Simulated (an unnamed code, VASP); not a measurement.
# One calculation of Sn, two programs

INCAR

```
  ALGO = Fast
  EDIFF = 1E-6
  ENCUT = 520
  GGA = PE
  ISIF = 2
  ISMEAR = 0
  IVDW = 12
  LASPH = True
  LCHARG = False
  LREAL = False
  LWAVE = False
  NBANDS = 13
  NELM = 80
  PREC = Accurate
  SIGMA = 0.15
```

Contents of KPOINTS:

```
k-points
0
Gamma
  24 24 24
```

File POSCAR:

```
Sn
1.0
   -1.7544065422      1.7546136957      2.2541903772
    1.7544065422     -1.7546136957      2.2541903772
    1.7544065422      1.7546136957     -2.2541903772
Sn
1
Direct
    0.0000000000      0.0000000000      0.0000000000
```

Input for the unnamed code:

```yaml
crystal:
  lattice:
    - [-1.7544065422, 1.7546136957, 2.2541903772]
    - [1.7544065422, -1.7546136957, 2.2541903772]
    - [1.7544065422, 1.7546136957, -2.2541903772]
  atoms:
    - { symbol: Sn, position: [0.0, 0.0, 0.0] }
basis:
  ecutwfc: 420
kpoints:
  mp_grid: { grid: [24, 24, 24] }
hamiltonian:
  xc: pbe
  dispersion: d3bj
scf:
  occupations: { method: gaussian, width: 0.15 }
output:
  forces: true
  stress: true
  eigenvalues: true
```

Change from the starting cell: strain +0.000 along x and y, +0.040 along z, atoms carried along.

Alike in both runs: task single point; functional PBE; dispersion D3(BJ); k mesh 24 × 24 × 24; occupations gaussian, width 0.15 eV; no spin polarisation.

```csv
,VASP,unnamed code
version,VASP 6.6.1,unnamed code
potentials or method,"VASP PAW PBE potentials, release 64 (Sn_d)","scalar-relativistic, plane waves, PAW"
plane-wave cutoff (eV),520,420
valence electrons in the cell,14,14
```

VASP gave:

- gap on the k mesh at the Fermi level (eV): none
- pressure (GPa): -1.8
- traceless stress, the component that is largest in VASP (GPa): 0.09

Q: Which values does the unnamed code return?

A: gap on the k mesh at the Fermi level (eV): none; pressure (GPa): -1.8; traceless stress, the component that is largest in VASP (GPa): 0.08.

A gap of «none» marks a metal or a gap that the smearing closes.

How long it took:

- unnamed code: 11 s of wall time on 2 threads of an Arm Neoverse V2, started by `dft run input.yaml --threads 2 --pin off --max-ram 5120MiB --backend cpu --events-out ev --progress --plain --runs-dir out`.

Each run was timed once on a shared host, so it is rough. A time includes anything else that the run computed. The unnamed code was a development build. These times show the scale of the cost.
